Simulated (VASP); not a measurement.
Wanted: the native input for a VASP 6.6.1 run.

```yaml
Task: single point
Functional: LDA
Potentials_or_basis: VASP PAW LDA potentials, release 64 (Co, Al)
Cutoff: 600 eV
k_mesh: 14 × 14 × 14
Occupations: gaussian, width 0.1 eV
Spin: no spin polarisation
Dipole_correction: no
Further_INCAR_settings: ALGO = Normal; EDIFF = 1e-06; NBANDS = 13
```

The structure of AlCo lies in POSCAR:

```
AlCo
1.0
    2.7935613710      0.0000000000      0.0000000000
    0.0000000000      2.7935613710      0.0000000000
    0.0000000000      0.0000000000      2.7935613710
Co Al
1 1
Direct
    0.0000000000      0.0000000000      0.0000000000
    0.5000000000      0.5000000000      0.5000000000
```

These files were run (other wordings do the same):

INCAR

```
SYSTEM = AlCo
PREC     = Accurate       ! precision mode
ENCUT    = 600            ! plane-wave cutoff, eV
EDIFF    = 1E-6           ! SCF threshold, eV
ISMEAR   = 0              ! smearing method
SIGMA    = 0.1            ! smearing width, eV
LREAL    = .False.        ! projectors in reciprocal space
LASPH    = .True.         ! aspherical terms in the spheres
NELM     = 120            ! most SCF steps
ALGO     = Normal         ! electronic algorithm
ISIF     = 2              ! what is computed and relaxed
LWAVE    = .False.        ! write WAVECAR
LCHARG   = .False.        ! write CHGCAR
NBANDS   = 13             ! bands
GGA_COMPAT= .False.
```

KPOINTS

```
regular mesh
0
Gamma
  14 14 14
  0 0 0
```

Potentials or basis: VASP PAW LDA potentials, release 64 (Co, Al).

Run with:

```bash
$ cat potpaw_LDA.64/Co/POTCAR potpaw_LDA.64/Al/POTCAR > POTCAR
$ mpirun -np 1 vasp_std > vasp.out
```

Results of the run:

| Quantity | Value |
| --- | --- |
| Pressure | 0.3 GPa |
| Band gap on the k mesh | zero (bands 6 and 7 overlap by 2.72 eV) |

Caveat: the run has no spin polarisation.

Run time: 10 s on 1 thread of Intel Xeon 8481C, with other jobs on the host, peak memory 0.16 GiB.
